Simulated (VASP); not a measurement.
Here is a VASP 6.6.1 calculation.

INCAR

```
PREC     = Accurate       # precision mode
ENCUT    = 600            # plane-wave cutoff, eV
EDIFF    = 1E-6           # SCF threshold, eV
ISMEAR   = 0              # smearing method
SIGMA    = 0.1            # smearing width, eV
LREAL    = F              # projectors in reciprocal space
LASPH    = T              # aspherical terms in the spheres
NELM     = 200            # most SCF steps
ALGO     = Normal         # electronic algorithm
ISIF     = 2              # what is computed and relaxed
LWAVE    = F              # write WAVECAR
LCHARG   = F              # write CHGCAR
ISPIN    = 2              # spin polarisation
MAGMOM   = 0.45 -0.45 0.26 -0.26 0 0 0 0 0 0 0 0 # initial moments
LORBIT   = 11             # projections on sites
LMAXMIX  = 4              # l up to which the mixer works
GGA      = PE             # functional
NBANDS   = 34             # bands
GGA_COMPAT= F
```

File KPOINTS:

```
Automatic mesh
0
Gamma
  8 8 3
```

File POSCAR:

```
CoSbH4
1.0
    2.5993288647     -2.6448733473      0.0000000000
    2.5993288647      2.6448733473      0.0000000000
    0.0000000000      0.0000000000     10.1298049662
Co Sb H
2 2 8
Direct
    0.5000000000      0.5000000000      0.2500000000
    0.5000000000      0.5000000000      0.7500000000
    0.0000000000      0.0000000000      0.2500000000
    0.0000000000      0.0000000000      0.7500000000
    0.5854474011      0.5854474011      0.3998941740
    0.4145525989      0.4145525989      0.3998941740
    0.4145525989      0.4145525989      0.1001058260
    0.5854474011      0.5854474011      0.1001058260
    0.5854474799      0.5854474799      0.8998942879
    0.4145525201      0.4145525201      0.8998942879
    0.4145525201      0.4145525201      0.6001057121
    0.5854474799      0.5854474799      0.6001057121
```

Potentials or basis: VASP PAW PBE potentials, release 64 (Co, Sb, H).

Command:

```bash
$ cat potpaw_PBE.64/Co/POTCAR potpaw_PBE.64/Sb/POTCAR potpaw_PBE.64/H/POTCAR > POTCAR
$ mpirun -np 1 vasp_std > vasp.out
```

(1) Predict the band gap on the k mesh.

(2) What does it give for the pressure?

(3) What does it give for the net moment?

## Answers

(1) zero (filled and empty bands overlap).

(2) 1.9 GPa.

(3) 0.00 μB per cell.

Caveat: the antiferromagnetic order is the one typed at the start, and another may lie lower; spin-orbit coupling is left out, which moves the levels of the heavy elements.

The PBE single point behind this (12 atoms in its input) needed 19 min of wall time on one MPI rank of Intel Xeon 8259CL. The host was shared with other jobs.
